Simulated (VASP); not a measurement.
A run of VASP 6.6.1 is set up as follows.

The input INCAR:

```
PREC = Accurate
ENCUT = 600
EDIFF = 1E-6
ISMEAR = 0
SIGMA = 0.1
LREAL = False
LASPH = True
NELM = 120
ALGO = Normal
ISIF = 2
LWAVE = False
LCHARG = False
GGA = PE
NBANDS = 15
GGA_COMPAT = False
```

Contents of KPOINTS:

```
Automatic mesh
0
Gamma
  6 6 6
```

The input POSCAR:

```
YN
1.0
    0.0000000000      2.8867486465      2.8867486465
    2.8867486465      0.0000000000      2.8867486465
    2.8867486465      2.8867486465      0.0000000000
Y N
1 1
Direct
    0.0000000000      0.0000000000      0.0000000000
    0.2500000000      0.2500000000      0.2500000000
```

Potentials or basis: VASP PAW PBE potentials, release 64 (Y_sv, N).

Command:

```console
$ cat potpaw_PBE.64/Y_sv/POTCAR potpaw_PBE.64/N/POTCAR > POTCAR
$ mpirun -np 1 vasp_std > vasp.out
```

Q: Predict the pressure.

A: -17.9 GPa.

Q: What does it give for the band gap on the k mesh?

A: 1.38 eV, indirect (least direct gap 2.05 eV).

A k mesh can miss the band edges. Expect the measured gap to be larger: semilocal functionals such as PBE lack the derivative discontinuity.

Time and hardware: the PBE single point behind this (2 atoms in its input) took 16 s (wall time) on one MPI rank of AMD EPYC 9R14 (Zen 4). The host was shared, so the time is rough.
